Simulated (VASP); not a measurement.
Input of a VASP 6.6.1 run:

The input POSCAR:

```
Sn
1.0
    0.0000000000      3.2552280872      3.2552280872
    3.2552280872      0.0000000000      3.2552280872
    3.2552280872      3.2552280872      0.0000000000
Sn
2
Direct
    0.0000000000      0.0000000000      0.0000000000
    0.2500000000      0.2500000000      0.2500000000
```

INCAR.step1

```
SYSTEM = Sn
ALGO     = Normal         ! electronic algorithm
EDIFF    = 1E-4           ! SCF threshold, eV
ENCUT    = 520            ! plane-wave cutoff, eV
GGA      = PE             ! functional
ISMEAR   = -1             ! smearing method
LASPH    = .TRUE.         ! aspherical terms in the spheres
LCHARG   = .FALSE.        ! write CHGCAR
LREAL    = .FALSE.        ! projectors in reciprocal space
LWAVE    = .TRUE.         ! write WAVECAR
NBANDS   = 21             ! bands
NELM     = 80             ! most SCF steps
PREC     = Accurate       ! precision mode
SIGMA    = 0.02           ! smearing width, eV
```

The input INCAR.step2:

```
SYSTEM = Sn
ALGO     = Normal         ! electronic algorithm
EDIFF    = 1E-6           ! SCF threshold, eV
ENCUT    = 520            ! plane-wave cutoff, eV
ISIF     = 2              ! what is computed and relaxed
ISMEAR   = -1             ! smearing method
ISTART   = 1            
LASPH    = .TRUE.         ! aspherical terms in the spheres
LCHARG   = .TRUE.         ! write CHGCAR
LELF     = .TRUE.         ! ELF
LMIXTAU  = .TRUE.       
LREAL    = .FALSE.        ! projectors in reciprocal space
LVHAR    = .TRUE.       
LWAVE    = .FALSE.        ! write WAVECAR
METAGGA  = R2SCAN         ! meta-GGA
NBANDS   = 21             ! bands
NELM     = 80             ! most SCF steps
PREC     = Accurate       ! precision mode
SIGMA    = 0.02           ! smearing width, eV
```

File KPOINTS:

```
k-points
0
G
  6 6 6
  0 0 0
```

Potentials or basis: VASP PAW PBE potentials, release 64 (Sn_d).

Run with:

```console
$ cat potpaw_PBE.64/Sn_d/POTCAR > POTCAR
$ cp INCAR.step1 INCAR
$ mpirun -np 1 vasp_std > vasp.out
$ cp INCAR.step2 INCAR
$ mpirun -np 1 vasp_std > vasp.out
```

**Question.** What does it give for the band gap on the k mesh?

**Answer.** Zero (filled and empty bands touch).

**Question.** Estimate the pressure.

**Answer.** 1.2 GPa.

Caveat: the cell differs from its parent crystal (strain -0.9%); the PAW data sets were made with another functional, which shifts forces and pressure a little; spin-orbit coupling is left out, which moves the levels of the heavy elements.

Run time: the r2SCAN single point behind this (2 atoms in its input) needed 68 s of wall time on one MPI rank of Intel Xeon Platinum 8259CL (Skylake/Cascade Lake). The host was shared with other jobs, which can slow a run.
